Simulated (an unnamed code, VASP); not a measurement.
**One calculation of Ti, two programs**

```xyz
2
Lattice="0.0000 2.6804 2.6804 2.6804 0.0000 2.6804 2.6804 2.6804 0.0000" Properties=species:S:1:pos:R:3 pbc="T T T"
Ti    0.6701    0.6701    0.6701
Ti    4.6908    4.6908    4.6908
```

Alike in both runs: task single point; functional LDA; k mesh 10 × 10 × 10; occupations fermi-dirac, width 0.1 eV; non-collinear spin, spin-orbit coupling.

```csv
,VASP,unnamed code
version,VASP 6.6.1,unnamed code
potentials or method,"VASP PAW LDA potentials, release 64 (Ti_sv), cutoff 520 eV","plane waves (420 eV) with PAW, fully relativistic with spin-orbit coupling"
valence electrons in the cell,24,24
```

```tsv
	VASP	unnamed code	unnamed code less VASP
net moment per atom (μB)	0.00	0.00	0.000
```

LDA's correlation is that of Perdew and Zunger in VASP and of Perdew and Wang (1992) in the unnamed code.

How long it took:

|  | VASP | unnamed code |
| --- | --- | --- |
| wall time | not given | 7.1 s |
| run on | 1 core | 2 threads |
| processor | Intel Xeon 6975P-C (Granite Rapids) | Arm Neoverse V1 |
| launch command | `mpirun -np 1 vasp_ncl > vasp.out` | not recorded |

Each run was timed once on a host shared with other jobs, which can slow it. A time includes anything else that the run computed. The unnamed code was a development build.
